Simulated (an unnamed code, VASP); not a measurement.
## WC: VASP beside the unnamed code

```xyz
2
Lattice="0.0000 2.1927 2.1927 2.1927 0.0000 2.1927 2.1927 2.1927 0.0000" Properties=species:S:1:pos:R:3 pbc="T T T"
W     0.0000    0.0000    0.0000
C     2.1927    2.1927    2.1927
```

Alike in both runs: task single point; functional r2SCAN; dispersion D3(BJ); k mesh 11 × 11 × 11; occupations gaussian, width 0.2 eV; no spin polarisation.

```csv
,VASP,unnamed code
version,VASP 6.6.1,unnamed code
potentials or method,"VASP PAW PBE potentials, release 64 (W_sv, C_h), cutoff 1430 eV","plane waves, PAW"
valence electrons in the cell,18,18
```

```tsv
	VASP	unnamed code	unnamed code less VASP
pressure (GPa)	-6.9	-8.3	-1.44
```

VASP's potentials were made for PBE, not for r2SCAN. The unnamed code's warnings: dispersion damping borrowed, stress scf threshold loose.

Spin-orbit coupling is off throughout.
